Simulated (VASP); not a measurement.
# SnO2 (Pm) in VASP: single point with r2SCAN

Aim: the single point of SnO2 with r2SCAN.

All numbers are computed with VASP 6.6.1; they aren't measurements. Logs are shortened: lines on timing, memory, paths and dates and some standing lists are left out, and cuts for length are marked.

### Step 1. The cell of the first run

Symmetry: Pm, No. 6, monoclinic system. Conventional cell: a = 4.760 Å, b = 3.201 Å, c = 10.020 Å, α = 90.00°, β = 90.00°, γ = 90.00°. Sn (site symmetry m) has 6 O at 2.06 to 2.07 Å within 2.7 Å. Within 2.7 Å of Sn (site symmetry m) lie 6 O at 2.06 to 2.07 Å. Within 2.7 Å of Sn (site symmetry m) lie 6 O at 2.06 to 2.07 Å. Sn (site symmetry m) has 6 O at 2.06 to 2.44 Å within 2.7 Å. Within 2.7 Å of O (site symmetry m) lie 3 Sn at 2.07 to 2.44 Å and 1 O at 2.61 Å. O (site symmetry m) has 3 Sn at 2.06 to 2.07 Å and 1 O at 2.61 Å within 2.7 Å. O (site symmetry m) has 3 Sn at 2.06 to 2.33 Å within 2.7 Å. O (site symmetry m) has 3 Sn at 2.06 to 2.07 Å and 1 O at 2.61 Å within 2.7 Å.

### Step 2. Single point, r2SCAN (the distance across one plane changed)

The input, POSCAR:

```
SnO2
1.0
    0.0000000000      0.0000000000     -3.2007107590
   -4.7598182097      0.0000000000      0.0000000000
    0.0000000000     10.0201150501      0.0000000000
Sn O
4 8
Direct
    0.5000000000      0.5000000000      0.1914452252
    0.5000000000      0.5000000000      0.6664954119
    1.0000000000      0.0000000000      0.4289703186
    1.0000000000      0.0000000000      0.9040205052
    0.0000000000      0.6941376349      0.0992656407
    0.0000000000      0.6941376349      0.5743158273
    0.5000000000      0.1941376349      0.0460997165
    0.5000000000      0.1941376349      0.5211499031
    0.5000000000      0.8058623651      0.3367907340
    0.5000000000      0.8058623651      0.8118409207
    1.0000000000      0.3058623651      0.2836248098
    1.0000000000      0.3058623651      0.7586749965
```

The input, INCAR.step1:

```
SYSTEM = SnO2
  PREC = Accurate
  ENCUT = 520
  ISMEAR = 0
  SIGMA = 0.05
  LREAL = .False.
  LASPH = .True.
  NELM = 80
  NBANDS = 64
  GGA = PE
  ALGO = Normal
  EDIFF = 1E-4
  LWAVE = .True.
  LCHARG = .False.
```

The input, INCAR.step2:

```
SYSTEM = SnO2
  PREC = Accurate
  ENCUT = 520
  EDIFF = 1E-6
  ISMEAR = 0
  SIGMA = 0.05
  LREAL = .False.
  LASPH = .True.
  NELM = 80
  ALGO = Normal
  ISIF = 2
  LWAVE = .False.
  LCHARG = .False.
  METAGGA = R2SCAN
  LMIXTAU = .True.
  NBANDS = 64
  ISTART = 1
```

The input, KPOINTS:

```
Automatic mesh
0
Gamma
  8 6 3
  0 0 0
```

Potentials or basis: VASP PAW PBE potentials, release 64 (Sn_d, O).

Command:

```console
$ cat potpaw_PBE.64/Sn_d/POTCAR potpaw_PBE.64/O/POTCAR > POTCAR
$ cp INCAR.step1 INCAR
$ mpirun -np 1 vasp_std > vasp.out
$ cp INCAR.step2 INCAR
$ mpirun -np 1 vasp_std > vasp.out
```

OUTCAR:

```text
SYSTEM = SnO2
   PREC = Accurate
   ENCUT = 520
   EDIFF = 1E-6
   ISMEAR = 0
   LREAL = .False.
   LASPH = .True.
   NELM = 80
   ISIF = 2
   METAGGA = R2SCAN
   ISTART = 1

 ion  position               nearest neighbor table
   1  0.500  0.500  0.191-   7 2.06   9 2.06   5 2.07   5 2.07  11 2.07  11 2.07   3 3.73   3 3.73
                             3 3.73   3 3.73
   2  0.500  0.500  0.666-   8 2.06  10 2.06  12 2.07  12 2.07   6 2.07   6 2.07   3 3.73   4 3.73
                             3 3.73   4 3.73   3 3.73   4 3.73   3 3.73   4 3.73
   3  0.000  0.000  0.429-   6 2.06  11 2.06   8 2.07   8 2.07   9 2.07   9 2.07   2 3.73   2 3.73
                             2 3.73   2 3.73   1 3.73   1 3.73   1 3.73   1 3.73
   4  0.000  0.000  0.904-  12 2.06  10 2.07  10 2.07   7 2.33   7 2.33   5 2.44   2 3.73   2 3.73
                             2 3.73   2 3.73
   5  0.000  0.694  0.099-   1 2.07   1 2.07   4 2.44
   6  0.000  0.694  0.574-   3 2.06   2 2.07   2 2.07
   7  0.500  0.194  0.046-   1 2.06   4 2.33   4 2.33
   8  0.500  0.194  0.521-   2 2.06   3 2.07   3 2.07
   9  0.500  0.806  0.337-   1 2.06   3 2.07   3 2.07
  10  0.500  0.806  0.812-   2 2.06   4 2.07   4 2.07
  11  0.000  0.306  0.284-   3 2.06   1 2.07   1 2.07
  12  0.000  0.306  0.759-   4 2.06   2 2.07   2 2.07

  LATTYP: Found a simple orthorhombic cell.
 ALAT       =     3.2007107590
 B/A-ratio  =     1.4871128846
 C/A-ratio  =     3.1305906108

  Lattice vectors:

 A1 = (   0.0000000000,   0.0000000000,  -3.2007107590)
 A2 = (  -4.7598182097,   0.0000000000,   0.0000000000)
 A3 = (   0.0000000000,  10.0201150501,   0.0000000000)

Analysis of symmetry for initial positions (statically):
=====================================================================
 Subroutine PRICEL returns:
 Original cell was already a primitive cell.

 Routine SETGRP: Setting up the symmetry group for a
 simple orthorhombic supercell.

 Subroutine GETGRP returns: Found  2 space group operations
 (whereof  2 operations were pure point group operations)
 out of a pool of  8 trial point group operations.

The static configuration has the point symmetry C_1h.

Analysis of symmetry for dynamics (positions and initial velocities):
=====================================================================
 Subroutine PRICEL returns:
 Original cell was already a primitive cell.

 Routine SETGRP: Setting up the symmetry group for a
 simple orthorhombic supercell.

 Subroutine GETGRP returns: Found  2 space group operations
 (whereof  2 operations were pure point group operations)
 out of a pool of  8 trial point group operations.

The dynamic configuration has the point symmetry C_1h.

 Subroutine INISYM returns: Found  2 space group operations
 (whereof  2 operations are pure point group operations),
 and found     1 'primitive' translations

----------------------------------------------------------------------------------------

                                     Primitive cell

  volume of cell :     152.6545

  direct lattice vectors                    reciprocal lattice vectors
     0.000000000  0.000000000 -3.200710759     0.000000000  0.000000000 -0.312430605
    -4.759818210  0.000000000  0.000000000    -0.210092057  0.000000000  0.000000000
     0.000000000 10.020115050  0.000000000     0.000000000  0.099799253  0.000000000

  length of vectors
     3.200710759  4.759818210 10.020115050     0.312430605  0.210092057  0.099799253

  position of ions in fractional coordinates (direct lattice)
     0.500000000  0.500000000  0.191445225
     0.500000000  0.500000000  0.666495412
     0.000000000  0.000000000  0.428970319
     0.000000000  0.000000000  0.904020505
     0.000000000  0.694137635  0.099265641
     0.000000000  0.694137635  0.574315827
     0.500000000  0.194137635  0.046099717
     0.500000000  0.194137635  0.521149903
     0.500000000  0.805862365  0.336790734
     0.500000000  0.805862365  0.811840921
     0.000000000  0.305862365  0.283624810
     0.000000000  0.305862365  0.758674996

  ion indices of the primitive-cell ions
   primitive index   ion index
                 1           1
                 2           2
                 3           3
                 4           4
                 5           5
                 6           6
                 7           7
                 8           8
                 9           9
                10          10
                11          11
                12          12

----------------------------------------------------------------------------------------

 KPOINTS: Automatic mesh

Automatic generation of k-mesh.
 Grid dimensions read from file:
 generate k-points for:    8    6    3

 Generating k-lattice:

  Cartesian coordinates                     Fractional coordinates (reciprocal lattice)
     0.000000000  0.000000000 -0.039053826     0.125000000  0.000000000  0.000000000
    -0.035015343  0.000000000  0.000000000     0.000000000  0.166666667  0.000000000
     0.000000000  0.033266418  0.000000000     0.000000000  0.000000000  0.333333333

  Length of vectors
     0.039053826  0.035015343  0.033266418

  Shift w.r.t. Gamma in fractional coordinates (k-lattice)
     0.000000000  0.000000000  0.000000000

 Subroutine IBZKPT returns following result:
 ===========================================

 Found     50 irreducible k-points:

 Following reciprocal coordinates:
            Coordinates               Weight
  0.000000  0.000000  0.000000      1.000000
  0.125000  0.000000  0.000000      2.000000
  0.250000  0.000000  0.000000      2.000000
  0.375000  0.000000  0.000000      2.000000
  0.500000  0.000000  0.000000      1.000000
  0.000000  0.166667  0.000000      2.000000
[... 16 lines left out ...]
  0.250000  0.000000  0.333333      4.000000
  0.375000  0.000000  0.333333      4.000000
 [... further k-points ...]
   k-points           NKPTS =     50   k-points in BZ     NKDIM =     50   number of bands    NBANDS=     64
   number of dos      NEDOS =    301   number of ions     NIONS =     12
   total plane-waves  NPLWV =  69120
   dimension x,y,z NGX =    24 NGY =   36 NGZ =   80
   dimension x,y,z NGXF=    48 NGYF=   72 NGZF=  160
   ions per type =               4   8
   NGX,Y,Z   is equivalent  to a cutoff of  12.47, 12.57, 13.27 a.u.
   NGXF,Y,Z  is equivalent  to a cutoff of  24.93, 25.15, 26.55 a.u.
 SYSTEM =  SnO2
   PREC   = accura    normal or accurate (medium, high low for compatibility)
   ISTART =      1    job   : 0-new  1-cont  2-samecut
   ICHARG =      0    charge: 1-file 2-atom 10-const
   ISPIN  =      1    spin polarized calculation?
   LNONCOLLINEAR =      F non collinear calculations
   LSORBIT =      F    spin-orbit coupling
   LASPH  =      T    aspherical Exc in radial PAW
   ENCUT  =  520.0 eV  38.22 Ry    6.18 a.u.   5.95  8.85 18.63*2*pi/ulx,y,z
   NELM   =     80;   NELMIN=  2; NELMDL=  0     # of ELM steps
   EDIFF  = 0.1E-05   stopping-criterion for ELM
   LREAL  =      F    real-space projection
   EDIFFG = 0.1E-04   stopping-criterion for IOM
   NSW    =      0    number of steps for IOM
   IBRION =     -1    ionic relax: 0-MD 1-quasi-New 2-CG
   NFREE  =      0    steps in history (QN), initial steepest desc. (CG)
   ISIF   =      2    stress and relaxation
   ISYM   =      2    0-nonsym 1-usesym 2-fastsym
   POTIM  = 0.5000    time-step for ionic-motion
   TEBEG  =    0.0;   TEEND  =   0.0 temperature during run
   PSTRESS=    0.0 pullay stress
   NELECT =     104.0000    total number of electrons
   NUPDOWN=      -1.0000    fix difference up-down
   EMIN   =  10.00;   EMAX   =-10.00  energy-range for DOS
   EFERMI =   0.00;   METHOD = LEGACY
   ISMEAR =     0;   SIGMA  =   0.05  broadening in eV -4-tet -1-fermi 0-gaus
   EFERMI_NEDOS =   21; number of points for ismear=-14 and -15
   IALGO  =     38    algorithm
   IMIX   =      4    mixing-type and parameters
     AMIX     =   0.40;   BMIX     =  1.00
     AMIX_MAG =   1.60;   BMIX_MAG =  1.00
  volume/ion in A,a.u.               =      12.72        85.85
  Fermi-wavevector in a.u.,A,eV,Ry     =   1.440509  2.722168 28.233007  2.075067
  Thomas-Fermi vector in A             =   2.559246
   LORBIT       =      0    0 simple, 1 ext, 2 COOP (PROOUT), +10 PAW based schemes
   METAGGA = R2SCAN    functional components
   LHFCALC =     F    Hartree Fock is set to
   AEXX    =    0.0000 exact exchange contribution
   IVDW    =     0    specifies the selected vdW correction
   LEPSILON=     F    determine dielectric tensor
   LRPA    =     F    only Hartree local field effects (RPA)
 non-spin polarized calculation
 Gauss-broadening in eV      SIGMA  =   0.05
  energy-cutoff  :      520.00
  volume of cell :      152.65
 maximum number of plane-waves:      4148
   NGX = 11   NGY = 17   NGZ = 37

 number of electron     103.9999996 magnetization

 Free energy of the ion-electron system (eV)
  ---------------------------------------------------
  ext. energy  EPLUGINS =         0.00000000
  ---------------------------------------------------
  free energy    TOTEN  =      -167.57894576 eV

  energy without entropy =     -167.57894127  energy(sigma->0) =     -167.57894351

 E-fermi :   5.9049     XC(G=0): -11.6680

 val. band max:        5.7950056747   @ k =   0.0000   0.0000   0.0000
 cond. band min:       6.0110269990   @ k =   0.0000   0.0000   0.0000
 fundamental gap:      0.2160213243
 Fermi energy:         5.9049275979

 k-point     1 :       0.0000    0.0000    0.0000
  band No.  band energies     occupation
      1     -17.2695      2.00000
      2     -16.7126      2.00000
      3     -16.3554      2.00000
      4     -16.3140      2.00000
      5     -16.2929      2.00000
      6     -16.2286      2.00000
[... 56 lines left out ...]
     63      15.7440      0.00000
     64      16.5344      0.00000

 k-point     2 :       0.1250    0.0000    0.0000
  band No.  band energies     occupation
      1     -17.2225      2.00000
      2     -16.6931      2.00000
      3     -16.4923      2.00000
      4     -16.3693      2.00000
      5     -16.2663      2.00000
      6     -16.2310      2.00000
[... 1530 lines left out ...]
     63      16.1196      0.00000
     64      16.2975      0.00000

 [... further k-points ...]
[... 5 lines left out ...]
  --------------------------------------------------------------------------------------
  -------------------------------------------------------------------------------------
  Total       -1.8067267     -9.4911473     -1.7042157      0.6807794      0.0000000      0.0000000
  in kB      -18.9624100    -99.6138651    -17.8865115      7.1450862      0.0000000      0.0000000
  external PRESSURE =     -45.4875955 kB  Pullay stress =       0.0000000 kB

 VOLUME and BASIS-vectors are now :
 -----------------------------------------------------------------------------
  energy-cutoff  :      520.00
  volume of cell :      152.65
      direct lattice vectors                 reciprocal lattice vectors
     0.000000000  0.000000000 -3.200710759     0.000000000  0.000000000 -0.312430605
    -4.759818210  0.000000000  0.000000000    -0.210092057  0.000000000  0.000000000
     0.000000000 10.020115050  0.000000000     0.000000000  0.099799253  0.000000000

 POSITION                                       TOTAL-FORCE (eV/Angst)
 -----------------------------------------------------------------------------------
     -2.37991      1.91830     -1.60036        -0.312990     -1.232468      0.000000
     -2.37991      6.67836     -1.60036         0.143388     -1.130048      0.000000
      0.00000      4.29833      0.00000        -0.073341     -1.246409      0.000000
      0.00000      9.05839      0.00000        -0.716019      4.840752      0.000000
     -3.30397      0.99465      0.00000        -0.552621     -1.362181      0.000000
     -3.30397      5.75471      0.00000         0.173536      0.585425      0.000000
     -0.92406      0.46192     -1.60036         1.837874     -3.748331      0.000000
     -0.92406      5.22198     -1.60036        -0.221938      0.612549      0.000000
     -3.83576      3.37468     -1.60036        -0.166127      0.616986      0.000000
     -3.83576      8.13474     -1.60036        -0.518104      0.828201      0.000000
     -1.45585      2.84195      0.00000         0.187955      0.592773      0.000000
     -1.45585      7.60201      0.00000         0.218387      0.642750      0.000000
 -----------------------------------------------------------------------------------
    total drift:                                0.002745      0.002753     -0.000000

  FREE ENERGIE OF THE ION-ELECTRON SYSTEM (eV)
  ---------------------------------------------------
  free  energy   TOTEN  =      -167.5789457582 eV

  energy  without entropy=     -167.5789412707  energy(sigma->0) =     -167.57894351
```

Run time: 43 min. Hardware: 1 thread of Oxide Virtual Turin-like, shared host; peak memory 0.47 GiB.

What came out:

| Quantity | Value |
| --- | --- |
| Free energy | -167.5789 eV |
| Pressure | -4.5 GPa |
| Largest force | 4.893 eV/Å |
| Band gap on the k mesh | 0.22 eV |

Forces in eV/Å, atoms in the order of the input:
```
Sn  -0.313 -1.232  0.000
Sn   0.143 -1.130  0.000
Sn  -0.073 -1.246  0.000
Sn  -0.716  4.841  0.000
O   -0.553 -1.362  0.000
O    0.174  0.585  0.000
O    1.838 -3.748  0.000
O   -0.222  0.613  0.000
O   -0.166  0.617  0.000
O   -0.518  0.828  0.000
O    0.188  0.593  0.000
O    0.218  0.643  0.000
```

Caveat: the cell differs from its parent crystal (the distance across one plane changed); the stress differs along the axes, from -10 to -2 GPa; semilocal functionals underestimate gaps, and a narrow one can read as zero; the PAW data sets were made with another functional, which shifts forces and pressure a little; spin-orbit coupling is left out, which moves the levels of the heavy elements.
